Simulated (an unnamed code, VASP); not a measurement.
# Zn3Se2 in VASP and in the unnamed code

Contents of INCAR:

```
SYSTEM = Zn3Se2
ALGO = Normal ; EDIFF = 1E-6
EDIFFG = -0.01 ; ENCUT = 600
GGA = PE ; IBRION = 2
ISIF = 3 ; ISMEAR = 0
LASPH = .True. ; LCHARG = .False.
LREAL = .False. ; LWAVE = .False.
NELM = 80 ; NSW = 100
PREC = Accurate ; SIGMA = 0.1
```

Contents of KPOINTS:

```
k-points
0
Gamma
  12 12 12
  0 0 0
```

POSCAR

```
Zn3Se2
1.0
    1.8876725443      1.0898482516      7.8733202223
   -1.8876725443      1.0898482516      7.8733202223
    0.0000000000     -2.1796965032      7.8733202223
Zn Se
3 2
Direct
    0.0000000000      0.0000000000      0.0000000000
    0.2038535883      0.2038535883      0.2038535883
    0.7961464117      0.7961464117      0.7961464117
    0.3991709438      0.3991709438      0.3991709438
    0.6008290562      0.6008290562      0.6008290562
```

Input for the unnamed code:

```yaml
crystal:
  lattice:
    - [1.8876725443, 1.0898482516, 7.8733202223]
    - [-1.8876725443, 1.0898482516, 7.8733202223]
    - [0.0, -2.1796965032, 7.8733202223]
  atoms:
    - { symbol: Zn, position: [0.0, 0.0, 0.0] }
    - { symbol: Zn, position: [0.2038535883, 0.2038535883, 0.2038535883] }
    - { symbol: Zn, position: [0.7961464117, 0.7961464117, 0.7961464117] }
    - { symbol: Se, position: [0.3991709438, 0.3991709438, 0.3991709438] }
    - { symbol: Se, position: [0.6008290562, 0.6008290562, 0.6008290562] }
basis:
  ecutwfc: 420
kpoints:
  mp_grid: { grid: [12, 12, 12] }
hamiltonian:
  xc: pbe
scf:
  occupations: { method: gaussian, width: 0.1 }
output:
  forces: true
  stress: true
  eigenvalues: true
relax:
  adjacent_minimum: "off"
  f_tol: 0.01
  max_steps: 80
  cell: { stress_tol: 0.05 }
```

Alike in both runs: task relaxation of cell and atoms; functional PBE; k mesh 12 × 12 × 12; occupations gaussian, width 0.1 eV; no spin polarisation.

|  | VASP | unnamed code |
| --- | --- | --- |
| version | VASP 6.6.1 | unnamed code |
| potentials or method | VASP PAW PBE potentials, release 64 (Zn, Se) | scalar-relativistic, plane waves, PAW |
| plane-wave cutoff (eV) | 600 | 420 |
| valence electrons in the cell | 48 | 68 |

```tsv
	VASP	unnamed code	unnamed code less VASP
gap on the k mesh at the Fermi level, each at its own relaxed structure (eV)	none	none	-
relaxed volume (Å³/atom)	19.47	19.41	-0.059
relaxed length of the cell vector where the two differ most in proportion (Å)	8.176	8.173	-0.0032
```

A gap of «none» marks a metal or a gap that the smearing closes. VASP's potentials hold 48 valence electrons a cell and the unnamed code's 68, so a difference there can come from the potentials and not from the codes.

Time and hardware:

- unnamed code: 158 s of wall time on 1 thread of an Arm Neoverse V1, started by `dft run input.yaml --threads 1 --pin off --max-ram 2560MiB --backend cpu --events-out ev --progress --plain --runs-dir out`.

Each time is that of a single run on a shared host, so it is rough. The unnamed code's time covers its whole relaxation, of 3 steps. The unnamed code was a development build.
